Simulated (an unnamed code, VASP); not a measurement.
# Two plane-wave programs on Hf2SnTe2

```xyz
5
Lattice="-2.5749 2.5749 5.2571 2.5749 -2.5749 5.2571 2.5749 2.5749 -5.2571" Properties=species:S:1:pos:R:3 pbc="T T T"
Hf    0.0000    2.5749    2.6285
Hf    2.5749    0.0000    2.6285
Sn    0.0000    0.0000    0.0000
Te    0.0000    0.0000    3.7331
Te    0.0000    0.0000    6.7810
```

Alike in both runs: task single point; functional PBE; k mesh 10 × 10 × 10; occupations gaussian, width 0.1 eV; no spin polarisation.

```csv
,VASP,unnamed code
version,VASP 6.6.1,unnamed code
potentials or method,"VASP PAW PBE potentials, release 64 (Hf_pv, Sn_d, Te)","scalar-relativistic, plane waves, PAW"
plane-wave cutoff (eV),500,420
valence electrons in the cell,46,98
```

```csv
,VASP,unnamed code,unnamed code less VASP
gap on the k mesh at the Fermi level (eV),none,none,-
pressure (GPa),-0.2,0.0,+0.20
"traceless stress, the component that is largest in VASP (GPa)",0.06,0.00,-0.062
rms of the force components (eV/Å),0.007,0.000,-0.0069
```

Atom by atom the forces differ by 0.007 eV/Å (rms over components). A gap of «none» marks a metal or a gap that the smearing closes. The functional is the same, so the differences come from potentials, cutoffs and numerics. VASP's potentials hold 46 valence electrons a cell and the unnamed code's 98, so a difference there can come from the potentials and not from the codes.

Spin-orbit coupling is off throughout.

Cost of the runs:

- unnamed code: 5.0 min of wall time on 1 thread of an Intel Xeon Platinum 8175M (Skylake/Cascade Lake), started by `dft run input.yaml --threads 1 --pin off --max-ram 2560MiB --backend cpu --events-out ev --progress --plain --runs-dir out`.

Each time is that of a single run on a host shared with other jobs, which can slow it. A run may also have computed things that aren't shown. The unnamed code was a development build. These times show the scale of the cost.
